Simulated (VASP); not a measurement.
A run of VASP 6.6.1 is set up as follows.

File INCAR:

```
SYSTEM = SiSn2Ge3
  ALGO = Normal
  EDIFF = 1E-7
  ENCUT = 520
  GGA = PE
  ISIF = 2
  ISMEAR = 0
  LASPH = .True.
  LCHARG = .False.
  LREAL = .False.
  LWAVE = .False.
  NBANDS = 46
  NELM = 60
  PREC = Accurate
  SIGMA = 0.1
```

The input KPOINTS:

```
k-points
0
Gamma
  6 6 4
  0 0 0
```

POSCAR

```
SiSn2Ge3
1.0
    5.0677939935      0.0000000000      0.0000000000
   -2.5338969967      4.3888383395      0.0000000000
    0.0000000000      0.0000000000      5.9021092227
Si Sn Ge
1 2 3
Direct
    0.0000000000      0.0000000000      0.0000000000
    0.3333333333      0.6666666667      0.0861757635
    0.6666666667      0.3333333333      0.9138242365
    0.3333333333      0.6666666667      0.5585496906
    0.6666666667      0.3333333333      0.4414503094
    0.0000000000      0.0000000000      0.5000000000
```

Potentials or basis: VASP PAW PBE potentials, release 64 (Si, Sn_d, Ge_d).

Launch:

```sh
$ cat potpaw_PBE.64/Si/POTCAR potpaw_PBE.64/Sn_d/POTCAR potpaw_PBE.64/Ge_d/POTCAR > POTCAR
$ mpirun -np 1 vasp_std > vasp.out
```

Q: What does it give for the band gap on the k mesh?

A: Zero (bands 37 and 38 overlap by 2.85 eV).

Q: Estimate the pressure.

A: 0.0 GPa.

Q: What does it give for the largest force?

A: 0.036 eV/Å.

Forces on the atoms (eV/Å):
```
Si   0.000  0.000  0.000
Sn   0.000  0.000  0.032
Sn   0.000  0.000 -0.032
Ge   0.000  0.000 -0.036
Ge   0.000  0.000  0.036
Ge   0.000  0.000  0.000
```

Caveat: spin-orbit coupling is left out, which moves the levels of the heavy elements.

Time and hardware: the PBE single point behind this (6 atoms in its input) took 74 s (wall time) on one MPI rank of Intel Xeon 6975P-C (Granite Rapids). The host was shared, so the time is rough.
